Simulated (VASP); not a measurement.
# GaN (R3m) in VASP: further runs

GaN is run at these levels: r2SCAN; tasks: single point.

Program: VASP 6.6.1. These are calculated values, not measurements. Logs are shortened: lines on timing, memory, paths and dates and some standing lists are left out, and cuts for length are marked.

### Step 1. The cell of the first run

The structure is trigonal, space group R3m (No. 160). The conventional cell has a = 3.187 Å, b = 3.187 Å, c = 7.806 Å, α = 90.00°, β = 90.00°, γ = 120.00°. Ga (site symmetry 3m) has 4 N at 1.87 to 2.25 Å within 2.5 Å. Within 2.5 Å of N (site symmetry 3m) lie 4 Ga at 1.87 to 2.25 Å.

### Step 2. Single point, r2SCAN

The input, POSCAR:

```
GaN
1.0
    0.0000000000      2.2535006075      2.2535006075
    2.2535006075      0.0000000000      2.2535006075
    2.2535006075      2.2535006075      0.0000000000
Ga N
1 1
Direct
    0.0384302272      0.0384302272      0.0384302272
    0.7500000000      0.7500000000      0.7500000000
```

The input, INCAR.step1:

```
PREC = Accurate
ENCUT = 520
ISMEAR = 0
SIGMA = 0.2
LREAL = False
LASPH = True
NELM = 80
NBANDS = 16
GGA = PE
ALGO = Normal
EDIFF = 1E-4
LWAVE = True
LCHARG = False
```

The input, INCAR.step2:

```
PREC = Accurate
ENCUT = 520
EDIFF = 1E-7
ISMEAR = 0
SIGMA = 0.2
LREAL = False
LASPH = True
NELM = 80
ALGO = Normal
ISIF = 2
LWAVE = False
LCHARG = False
METAGGA = R2SCAN
LMIXTAU = True
NBANDS = 16
ISTART = 1
```

The input, KPOINTS:

```
regular mesh
0
Gamma
  10 10 10
```

Potentials or basis: VASP PAW PBE potentials, release 64 (Ga_d, N).

Launch:

```sh
> cat potpaw_PBE.64/Ga_d/POTCAR potpaw_PBE.64/N/POTCAR > POTCAR
> cp INCAR.step1 INCAR
> mpirun -np 1 vasp_std > vasp.out
> cp INCAR.step2 INCAR
> mpirun -np 1 vasp_std > vasp.out
```

OUTCAR:

```text
PREC = Accurate
   ENCUT = 520
   EDIFF = 1E-7
   ISMEAR = 0
   LREAL = False
   LASPH = True
   NELM = 80
   ISIF = 2
   METAGGA = R2SCAN
   ISTART = 1

 ion  position               nearest neighbor table
   1  0.038  0.038  0.038-   2 1.87   2 1.87   2 1.87   2 2.25
   2  0.750  0.750  0.750-   1 1.87   1 1.87   1 1.87   1 2.25

  LATTYP: Found a face centered cubic cell.
 ALAT       =     4.5070012150

  Lattice vectors:

 A1 = (   0.0000000000,   2.2535006075,   2.2535006075)
 A2 = (   2.2535006075,   0.0000000000,   2.2535006075)
 A3 = (   2.2535006075,   2.2535006075,   0.0000000000)

Analysis of symmetry for initial positions (statically):
[... 5 lines left out ...]
 face centered cubic supercell.

 Subroutine GETGRP returns: Found  6 space group operations
 (whereof  6 operations were pure point group operations)
 out of a pool of 48 trial point group operations.

The static configuration has the point symmetry C_3v.

Analysis of symmetry for dynamics (positions and initial velocities):
[... 5 lines left out ...]
 face centered cubic supercell.

 Subroutine GETGRP returns: Found  6 space group operations
 (whereof  6 operations were pure point group operations)
 out of a pool of 48 trial point group operations.

The dynamic configuration has the point symmetry C_3v.

 Subroutine INISYM returns: Found  6 space group operations
 (whereof  6 operations are pure point group operations),
 and found     1 'primitive' translations

----------------------------------------------------------------------------------------

                                     Primitive cell

  volume of cell :      22.8877

  direct lattice vectors                    reciprocal lattice vectors
     0.000000000  2.253500607  2.253500607    -0.221877020  0.221877020  0.221877020
     2.253500607  0.000000000  2.253500607     0.221877020 -0.221877020  0.221877020
     2.253500607  2.253500607  0.000000000     0.221877020  0.221877020 -0.221877020

  length of vectors
     3.186931122  3.186931122  3.186931122     0.384302272  0.384302272  0.384302272

  position of ions in fractional coordinates (direct lattice)
     0.038430227  0.038430227  0.038430227
     0.750000000  0.750000000  0.750000000

  ion indices of the primitive-cell ions
   primitive index   ion index
                 1           1
                 2           2

----------------------------------------------------------------------------------------

 KPOINTS: regular mesh

Automatic generation of k-mesh.
 Grid dimensions read from file:
 generate k-points for:   10   10   10

 Generating k-lattice:

  Cartesian coordinates                     Fractional coordinates (reciprocal lattice)
    -0.022187702  0.022187702  0.022187702     0.100000000  0.000000000  0.000000000
     0.022187702 -0.022187702  0.022187702     0.000000000  0.100000000  0.000000000
     0.022187702  0.022187702 -0.022187702     0.000000000  0.000000000  0.100000000

  Length of vectors
     0.038430227  0.038430227  0.038430227

  Shift w.r.t. Gamma in fractional coordinates (k-lattice)
     0.000000000  0.000000000  0.000000000

 Subroutine IBZKPT returns following result:
 ===========================================

 Found    116 irreducible k-points:

 Following reciprocal coordinates:
            Coordinates               Weight
  0.000000  0.000000  0.000000      1.000000
  0.100000  0.000000  0.000000      6.000000
  0.100000  0.100000  0.100000      2.000000
  0.200000  0.000000  0.000000      6.000000
  0.200000  0.200000  0.200000      2.000000
  0.300000  0.000000  0.000000      6.000000
[... 16 lines left out ...]
  0.100000  0.100000 -0.400000      6.000000
  0.500000  0.400000  0.500000      6.000000
 [... further k-points ...]
   k-points           NKPTS =    116   k-points in BZ     NKDIM =    116   number of bands    NBANDS=     16
   number of dos      NEDOS =    301   number of ions     NIONS =      2
   total plane-waves  NPLWV =  13824
   dimension x,y,z NGX =    24 NGY =   24 NGZ =   24
   dimension x,y,z NGXF=    48 NGYF=   48 NGZF=   48
   ions per type =               1   1
   NGX,Y,Z   is equivalent  to a cutoff of  12.52, 12.52, 12.52 a.u.
   NGXF,Y,Z  is equivalent  to a cutoff of  25.04, 25.04, 25.04 a.u.
 SYSTEM =  unknown system
   PREC   = accura    normal or accurate (medium, high low for compatibility)
   ISTART =      1    job   : 0-new  1-cont  2-samecut
   ICHARG =      0    charge: 1-file 2-atom 10-const
   ISPIN  =      1    spin polarized calculation?
   LNONCOLLINEAR =      F non collinear calculations
   LSORBIT =      F    spin-orbit coupling
   LASPH  =      T    aspherical Exc in radial PAW
   ENCUT  =  520.0 eV  38.22 Ry    6.18 a.u.   5.93  5.93  5.93*2*pi/ulx,y,z
   NELM   =     80;   NELMIN=  2; NELMDL=  0     # of ELM steps
   EDIFF  = 0.1E-06   stopping-criterion for ELM
   LREAL  =      F    real-space projection
   EDIFFG = 0.1E-05   stopping-criterion for IOM
   NSW    =      0    number of steps for IOM
   IBRION =     -1    ionic relax: 0-MD 1-quasi-New 2-CG
   NFREE  =      0    steps in history (QN), initial steepest desc. (CG)
   ISIF   =      2    stress and relaxation
   ISYM   =      2    0-nonsym 1-usesym 2-fastsym
   POTIM  = 0.5000    time-step for ionic-motion
   TEBEG  =    0.0;   TEEND  =   0.0 temperature during run
   PSTRESS=    0.0 pullay stress
   NELECT =      18.0000    total number of electrons
   NUPDOWN=      -1.0000    fix difference up-down
   EMIN   =  10.00;   EMAX   =-10.00  energy-range for DOS
   EFERMI =   0.00;   METHOD = LEGACY
   ISMEAR =     0;   SIGMA  =   0.20  broadening in eV -4-tet -1-fermi 0-gaus
   EFERMI_NEDOS =   21; number of points for ismear=-14 and -15
   IALGO  =     38    algorithm
   IMIX   =      4    mixing-type and parameters
     AMIX     =   0.40;   BMIX     =  1.00
     AMIX_MAG =   1.60;   BMIX_MAG =  1.00
  volume/ion in A,a.u.               =      11.44        77.23
  Fermi-wavevector in a.u.,A,eV,Ry     =   1.511117  2.855596 31.068543  2.283473
  Thomas-Fermi vector in A             =   2.621216
   LORBIT       =      0    0 simple, 1 ext, 2 COOP (PROOUT), +10 PAW based schemes
   METAGGA = R2SCAN    functional components
   LHFCALC =     F    Hartree Fock is set to
   AEXX    =    0.0000 exact exchange contribution
   IVDW    =     0    specifies the selected vdW correction
   LEPSILON=     F    determine dielectric tensor
   LRPA    =     F    only Hartree local field effects (RPA)
 non-spin polarized calculation
 Gauss-broadening in eV      SIGMA  =   0.20
  energy-cutoff  :      520.00
  volume of cell :       22.89
 maximum number of plane-waves:       636
   NGX = 11   NGY = 11   NGZ = 11

 number of electron      18.0000003 magnetization

 Free energy of the ion-electron system (eV)
  ---------------------------------------------------
  ext. energy  EPLUGINS =         0.00000000
  ---------------------------------------------------
  free energy    TOTEN  =       -21.55223122 eV

  energy without entropy =      -21.55223122  energy(sigma->0) =      -21.55223122

 E-fermi :   6.2602     XC(G=0): -12.6242

 val. band max:        5.3497662475   @ k =   0.0000   0.0000   0.0000
 cond. band min:       7.1624728687   @ k =   0.0000   0.0000   0.0000
 fundamental gap:      1.8127066212
 Fermi energy:         6.2602210178

 k-point     1 :       0.0000    0.0000    0.0000
  band No.  band energies     occupation
      1     -11.8916      2.00000
      2      -8.9619      2.00000
      3      -8.9619      2.00000
      4      -8.7082      2.00000
      5      -8.5915      2.00000
      6      -8.5915      2.00000
[... 8 lines left out ...]
     15      24.1089      0.00000
     16      25.0919      0.00000

 k-point     2 :       0.1000    0.0000    0.0000
  band No.  band energies     occupation
      1     -11.7772      2.00000
      2      -8.9522      2.00000
      3      -8.9393      2.00000
      4      -8.6696      2.00000
      5      -8.5936      2.00000
      6      -8.5929      2.00000
[... 8 lines left out ...]
     15      23.2963      0.00000
     16      23.5476      0.00000

 k-point     3 :       0.1000    0.1000    0.1000
  band No.  band energies     occupation
      1     -11.7989      2.00000
      2      -8.9538      2.00000
      3      -8.9538      2.00000
      4      -8.6591      2.00000
      5      -8.5910      2.00000
      6      -8.5910      2.00000
[... 8 lines left out ...]
     15      23.6400      0.00000
     16      23.6401      0.00000

 k-point     4 :       0.2000    0.0000    0.0000
  band No.  band energies     occupation
      1     -11.4803      2.00000
      2      -8.9164      2.00000
      3      -8.8834      2.00000
      4      -8.6076      2.00000
      5      -8.5921      2.00000
      6      -8.5172      2.00000
[... 8 lines left out ...]
     15      22.0631      0.00000
     16      22.7527      0.00000

 k-point     5 :       0.2000    0.2000    0.2000
  band No.  band energies     occupation
      1     -11.5626      2.00000
      2      -8.9355      2.00000
      3      -8.9355      2.00000
      4      -8.5866      2.00000
      5      -8.5866      2.00000
      6      -8.4829      2.00000
[... 8 lines left out ...]
     15      23.0835      0.00000
     16      23.0836      0.00000

 k-point     6 :       0.3000    0.0000    0.0000
  band No.  band energies     occupation
      1     -11.1378      2.00000
      2      -8.8703      2.00000
      3      -8.8261      2.00000
      4      -8.5967      2.00000
      5      -8.5770      2.00000
      6      -8.1875      2.00000
[... 8 lines left out ...]
     15      22.1625      0.00000
     16      23.6678      0.00000

 k-point     7 :       0.3000    0.3000    0.3000
  band No.  band energies     occupation
      1     -11.2944      2.00000
      2      -8.9195      2.00000
      3      -8.9195      2.00000
      4      -8.5738      2.00000
      5      -8.5738      2.00000
      6      -8.1264      2.00000
[... 8 lines left out ...]
     15      23.8393      0.00000
     16      23.8393      0.00000

 k-point     8 :       0.4000    0.0000    0.0000
  band No.  band energies     occupation
      1     -10.9032      2.00000
      2      -8.8479      2.00000
      3      -8.7952      2.00000
      4      -8.5757      2.00000
      5      -8.5472      2.00000
      6      -7.6529      2.00000
[... 8 lines left out ...]
     15      23.5180      0.00000
     16      25.3748      0.00000

 k-point     9 :       0.4000    0.4000    0.4000
  band No.  band energies     occupation
      1     -11.1077      2.00000
      2      -8.9122      2.00000
      3      -8.9122      2.00000
      4      -8.5575      2.00000
      5      -8.5575      2.00000
      6      -7.6505      2.00000
[... 8 lines left out ...]
     15      25.5480      0.00000
     16      25.5480      0.00000
[... 172 lines left out ...]
 k-point    19 :       0.4000    0.1000    0.0000
  band No.  band energies     occupation
      1     -10.9288      2.00000
      2      -8.8545      2.00000
      3      -8.7887      2.00000
      4      -8.6175      2.00000
      5      -8.5495      2.00000
      6      -7.7569      2.00000
[... 8 lines left out ...]
     15      23.1851      0.00000
     16      25.8670      0.00000

 k-point    20 :       0.1000    0.1000   -0.3000
  band No.  band energies     occupation
      1     -10.9220      2.00000
      2      -8.8350      2.00000
      3      -8.7813      2.00000
      4      -8.6031      2.00000
      5      -8.5384      2.00000
      6      -7.7734      2.00000
[... 8 lines left out ...]
     15      24.4421      0.00000
     16      24.4586      0.00000

 k-point    21 :       0.4000    0.3000    0.4000
  band No.  band energies     occupation
      1     -11.0963      2.00000
      2      -8.9087      2.00000
      3      -8.8848      2.00000
      4      -8.6006      2.00000
      5      -8.5500      2.00000
      6      -7.7480      2.00000
[... 8 lines left out ...]
     15      23.5710      0.00000
     16      26.5032      0.00000

 k-point    22 :       0.5000    0.1000    0.0000
  band No.  band energies     occupation
      1     -10.8072      2.00000
      2      -8.8378      2.00000
      3      -8.7793      2.00000
      4      -8.5869      2.00000
      5      -8.5385      2.00000
      6      -7.2912      2.00000
[... 8 lines left out ...]
     15      23.7468      0.00000
     16      26.4564      0.00000

 k-point    23 :       0.1000    0.1000   -0.4000
  band No.  band energies     occupation
      1     -10.8113      2.00000
      2      -8.8364      2.00000
      3      -8.7719      2.00000
      4      -8.5849      2.00000
      5      -8.5298      2.00000
      6      -7.3040      2.00000
[... 8 lines left out ...]
     15      24.7994      0.00000
     16      25.6546      0.00000

 k-point    24 :       0.5000    0.4000    0.5000
  band No.  band energies     occupation
      1     -11.0004      2.00000
      2      -8.9064      2.00000
      3      -8.8827      2.00000
      4      -8.5776      2.00000
      5      -8.5485      2.00000
      6      -7.3760      2.00000
[... 8 lines left out ...]
     15      24.9790      0.00000
     16      27.1201      0.00000

 [... further k-points ...]
[... 5 lines left out ...]
  --------------------------------------------------------------------------------------
  -------------------------------------------------------------------------------------
  Total        0.7432848      0.7432848      0.7432848     -0.6210840     -0.6210840     -0.6210840
  in kB       52.0310718     52.0310718     52.0310718    -43.4768286    -43.4768286    -43.4768286
  external PRESSURE =      52.0310718 kB  Pullay stress =       0.0000000 kB

 VOLUME and BASIS-vectors are now :
 -----------------------------------------------------------------------------
  energy-cutoff  :      520.00
  volume of cell :       22.89
      direct lattice vectors                 reciprocal lattice vectors
     0.000000000  2.253500607  2.253500607    -0.221877020  0.221877020  0.221877020
     2.253500607  0.000000000  2.253500607     0.221877020 -0.221877020  0.221877020
     2.253500607  2.253500607  0.000000000     0.221877020  0.221877020 -0.221877020

 POSITION                                       TOTAL-FORCE (eV/Angst)
 -----------------------------------------------------------------------------------
      0.17321      0.17321      0.17321        -0.970386     -0.970386     -0.970386
      3.38025      3.38025      3.38025         0.970386      0.970386      0.970386
 -----------------------------------------------------------------------------------
    total drift:                                0.001355      0.001355      0.001355

  FREE ENERGIE OF THE ION-ELECTRON SYSTEM (eV)
  ---------------------------------------------------
  free  energy   TOTEN  =       -21.5522312176 eV

  energy  without entropy=      -21.5522312176  energy(sigma->0) =      -21.55223122
```

It took 83 s on 1 thread of Intel Xeon 6975P-C, shared host; peak memory 0.17 GiB.

What came out:

* Free energy: -21.5522 eV
* Pressure: 5.2 GPa
* Largest force: 1.681 eV/Å
* Band gap on the k mesh: 1.81 eV, direct

Forces in eV/Å, atoms in the order of the input:
```
Ga  -0.970 -0.970 -0.970
N    0.970  0.970  0.970
```

Stress tensor (GPa, compression positive):
```
 5.20 -4.35 -4.35
-4.35  5.20 -4.35
-4.35 -4.35  5.20
```

Caveat: the cell differs from its parent crystal (all Ga atoms moved -0.300 Å, as atom 1 towards its neighbour atom 2 (N) at 1.952 Å); the PAW data sets were made with another functional, which shifts forces and pressure a little.

### Step 3. Single point, r2SCAN

POSCAR, as its differences from that of step 2:

```diff
@@ -8,3 +8,3 @@
 Direct
-    0.0384302272      0.0384302272      0.0384302272
+    0.0288226704      0.0288226704      0.0288226704
     0.7500000000      0.7500000000      0.7500000000
```

INCAR.step1, as its differences from that of step 2:

```diff
@@ -6,3 +6,3 @@
 LASPH = True
-NELM = 80
+NELM = 60
 NBANDS = 16
```

INCAR.step2, as its differences from that of step 2:

```diff
@@ -2,3 +2,3 @@
 ENCUT = 520
-EDIFF = 1E-7
+EDIFF = 1E-6
 ISMEAR = 0
@@ -7,3 +7,3 @@
 LASPH = True
-NELM = 80
+NELM = 60
 ALGO = Normal
```

The input, KPOINTS:

```
Automatic mesh
0
Gamma
  10 10 10
```

Potentials or basis: VASP PAW PBE potentials, release 64 (Ga_d, N).

Launch:

```sh
> cat potpaw_PBE.64/Ga_d/POTCAR potpaw_PBE.64/N/POTCAR > POTCAR
> cp INCAR.step1 INCAR
> mpirun -np 1 vasp_std > vasp.out
> cp INCAR.step2 INCAR
> mpirun -np 1 vasp_std > vasp.out
```

Wall time 65 s (1 thread of Intel Xeon 6975P-C, shared host); peak memory 0.18 GiB.

It converged, with:

```yaml
Free_energy: -21.6758 eV
Pressure: 3.4 GPa
Largest_force: 1.580 eV/Å
Band_gap_on_the_k_mesh: 1.82 eV, direct
```

Forces in eV/Å, atoms in the order of the input:
```
Ga  -0.912 -0.912 -0.912
N    0.912  0.912  0.912
```

Stress tensor (GPa, compression positive):
```
 3.43 -4.10 -4.10
-4.10  3.43 -4.10
-4.10 -4.10  3.43
```

Levels at points of the mesh, in eV from the valence-band top:
| k point | band 6 | band 7 | band 8 | band 9 | band 10 | band 11 | band 12 | band 13 |
| --- | --- | --- | --- | --- | --- | --- | --- | --- |
| (0.00, 0.00, 0.00) | -13.87 | -0.55 | -0.55 | 0.00 | 1.82 | 10.76 | 10.92 | 10.92 |
| (0.50, 0.00, 0.00) | -12.65 | -7.68 | -1.87 | -0.73 | 4.92 | 8.96 | 10.05 | 11.95 |
| (0.50, 0.50, 0.50) | -12.71 | -6.79 | -1.30 | -1.30 | 4.54 | 8.96 | 10.35 | 10.35 |
| (0.50, 0.50, 0.00) | -12.30 | -6.58 | -3.29 | -2.74 | 3.35 | 6.77 | 12.14 | 14.71 |

Caveat: the cell differs from its parent crystal (all Ga atoms moved -0.225 Å, as atom 1 towards its neighbour atom 2 (N) at 1.952 Å); the PAW data sets were made with another functional, which shifts forces and pressure a little.
